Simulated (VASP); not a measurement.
Set up this calculation in VASP 6.6.1, as the native input.

- Task: relaxation of cell and atoms
- Functional: PBE
- Potentials or basis: VASP PAW PBE potentials, release 64 (Al, N)
- Cutoff: 600 eV
- k mesh: 4 × 4 × 4
- Occupations: gaussian, width 0.2 eV
- Spin: no spin polarisation
- Dipole correction: no
- Further INCAR settings: ALGO = Normal; EDIFF = 1e-07; IBRION = 2; EDIFFG = -0.08; NSW = 36; ISIF = 3

The structure of Al6N lies in POSCAR:

```
Al6N
1.0
   -3.2607172000      3.2607172000      3.2607172000
    3.2607172000     -3.2607172000      3.2607172000
    3.2607172000      3.2607172000     -3.2607172000
Al N
6 1
Direct
    0.7106712500      0.7106712500      0.0000000000
    0.2893287500      0.2893287500      0.0000000000
    0.0000000000      0.2893287500      0.2893287500
    0.0000000000      0.7106712500      0.7106712500
    0.7106712500      0.0000000000      0.7106712500
    0.2893287500      0.0000000000      0.2893287500
    0.0000000000      0.0000000000      0.0000000000
```

The cell was generated, and may not be a known phase.

The input as run:

INCAR

```
SYSTEM = Al6N
  PREC = Accurate
  ENCUT = 600
  EDIFF = 1E-7
  ISMEAR = 0
  SIGMA = 0.2
  LREAL = .FALSE.
  LASPH = .TRUE.
  NELM = 120
  ALGO = Normal
  ISIF = 3
  LWAVE = .FALSE.
  LCHARG = .FALSE.
  GGA = PE
  IBRION = 2
  NSW = 36
  EDIFFG = -0.08
  GGA_COMPAT = .FALSE.
  NELMIN = 4
```

KPOINTS

```
Automatic mesh
0
G
  4 4 4
  0 0 0
```

Potentials or basis: VASP PAW PBE potentials, release 64 (Al, N).

The run is started by

```sh
$ cat potpaw_PBE.64/Al/POTCAR potpaw_PBE.64/N/POTCAR > POTCAR
$ mpirun -np 1 vasp_std > vasp.out
```

Results of the run:

| Quantity | Value |
| --- | --- |
| Relaxed volume | 19.35 Å³/atom |
| Relaxed cell | a = 5.603 Å, b = 5.603 Å, c = 5.603 Å, α = 109.47°, β = 109.47°, γ = 109.47° |
| Space group after relaxing (to 0.1 Å) | Im-3m (No. 229) |
| Energy gained by relaxing | 229.0 meV/atom |
| Ionic steps | 7 |
| Pressure after relaxing | -0.1 GPa |
| Largest force after relaxing | 0.024 eV/Å |
| Band gap on the k mesh | zero (an odd number of electrons rules out a gap without spin polarisation) |

It took 4.1 min on 1 thread of Intel(R) Xeon(R) Processor (Emerald Rapids) (shared host), peak memory 0.33 GiB.
